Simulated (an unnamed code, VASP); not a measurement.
**SrTiO3: VASP beside the unnamed code**

INCAR

```
ALGO     = Normal         # electronic algorithm
EDIFF    = 1E-6           # SCF threshold, eV
ENCUT    = 520            # plane-wave cutoff, eV
GGA      = PE             # functional
ISIF     = 2              # what is computed and relaxed
ISMEAR   = 0              # smearing method
LASPH    = T              # aspherical terms in the spheres
LCHARG   = F              # write CHGCAR
LREAL    = F              # projectors in reciprocal space
LWAVE    = F              # write WAVECAR
NBANDS   = 28             # bands
NELM     = 80             # most SCF steps
PREC     = Accurate       # precision mode
SIGMA    = 0.05           # smearing width, eV
```

KPOINTS

```
k-points
0
Gamma
  8 8 8
```

File POSCAR:

```
SrTiO3
1.0
    3.9364094381      0.0000000000      0.0000000000
    0.0000000000      3.9364094381      0.0000000000
    0.0000000000      0.0000000000      3.9364094381
Sr Ti O
1 1 3
Direct
    0.0626868164      0.0000000000      0.0000000000
    0.4397445705      0.5000000000      0.5000000000
   -0.0449208723      0.5000000000      0.5000000000
    0.4409437098      0.0000000000      0.5000000000
    0.4409437098      0.5000000000      0.0000000000
```

Input for the unnamed code:

```yaml
crystal:
  lattice:
    - [3.9364094381, 0.0, 0.0]
    - [0.0, 3.9364094381, 0.0]
    - [0.0, 0.0, 3.9364094381]
  atoms:
    - { symbol: Sr, position: [0.0626868164, 0.0, 0.0] }
    - { symbol: Ti, position: [0.4397445705, 0.5, 0.5] }
    - { symbol: O, position: [-0.0449208723, 0.5, 0.5] }
    - { symbol: O, position: [0.4409437098, 0.0, 0.5] }
    - { symbol: O, position: [0.4409437098, 0.5, 0.0] }
basis:
  ecutwfc: 520.0
kpoints:
  mp_grid: { grid: [8, 8, 8] }
hamiltonian:
  xc: pbe
  pseudopotentials: { kind: paw, paw: { folder: soft_1 } }
scf:
  occupations: { method: gaussian, width: 0.05 }
output:
  forces: true
  stress: true
  eigenvalues: true
```

Change from the starting cell: mode 1 frozen in at -0.077 Å and mode 7 at +0.288 Å (largest displacements).

Alike in both runs: task single point; functional PBE; k mesh 8 × 8 × 8; occupations gaussian, width 0.05 eV; no spin polarisation.

|  | VASP | unnamed code |
| --- | --- | --- |
| version | VASP 6.6.1 | unnamed code |
| potentials or method | VASP PAW PBE potentials, release 64 (Sr_sv, Ti_sv, O) | scalar-relativistic, plane waves, PAW |
| plane-wave cutoff (eV) | 520 | 520 |
| valence electrons in the cell | 40 | 40 |

VASP gave:

| Item | Value |
| --- | --- |
| gap on the k mesh at the Fermi level (eV) | 1.65 |
| least direct gap on the mesh (eV) | 2.08 |
| pressure (GPa) | 6.3 |
| traceless stress, the component that is largest in VASP (GPa) | -0.96 |
| rms of the force components (eV/Å) | 0.639 |

What did the unnamed code give for the same quantities?

gap on the k mesh at the Fermi level (eV): 1.68; least direct gap on the mesh (eV): 2.09; pressure (GPa): 5.6; traceless stress, the component that is largest in VASP (GPa): -0.92; rms of the force components (eV/Å): 0.611.

Atom by atom the forces differ by 0.030 eV/Å (rms over components).

Time and hardware:

- unnamed code: 14 s of wall time on 2 threads of an Arm Neoverse N1, started by `dft run input.yaml --threads 2 --pin off --max-ram 4096MiB --backend cpu --events-out ev --progress --plain --runs-dir out`.

Each time is that of a single run on a host shared with other jobs, which can slow it. A time includes anything else that the run computed. The unnamed code was a development build. These times show the scale of the cost.
